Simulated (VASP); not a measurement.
A run of VASP 6.6.1:

The input INCAR:

```
SYSTEM = Pr2F3
  ALGO = All
  EDIFF = 1E-6
  ENCUT = 800
  GGA = PE
  GGA_COMPAT = .False.
  ISEARCH = 1
  ISIF = 2
  ISMEAR = 0
  KPAR = 4
  LASPH = .True.
  LCHARG = .False.
  LMAXMIX = 6
  LREAL = .False.
  LWAVE = .False.
  NBANDS = 32
  NELM = 300
  PREC = Accurate
  SIGMA = 0.1
```

File KPOINTS:

```
k-points
0
Gamma
  6 6 2
  0 0 0
```

Contents of POSCAR:

```
Pr2F3
1.0
    3.3698532634      0.0000000000      0.0000000000
    0.0000000000      3.3698532634      0.0000000000
    0.0000000000      0.0000000000      7.9068117701
Pr F
2 3
Direct
    0.5000000000      0.5000000000      0.2178546287
    0.5000000000      0.5000000000      0.7821453713
    0.0000000000      0.0000000000      0.3254863328
    0.0000000000      0.0000000000      0.6745136672
    0.0000000000      0.0000000000      0.0000000000
```

Potentials or basis: VASP PAW PBE potentials, release 64 (Pr, F).

Command:

```console
$ cat potpaw_PBE.64/Pr/POTCAR potpaw_PBE.64/F/POTCAR > POTCAR
$ mpirun -np 4 vasp_std > vasp.out
```

Hardware: 4 MPI ranks on AMD EPYC 9R45 96-Core Processor (Zen 5) (shared host).

**Question.** How long does it take, and how much memory?

**Answer.** It took 4 min on 4 MPI ranks on AMD EPYC 9R45 96-Core Processor (Zen 5), with other jobs on the host, peak memory 0.39 GiB a rank. Counts: scf iterations 147, k points 20.
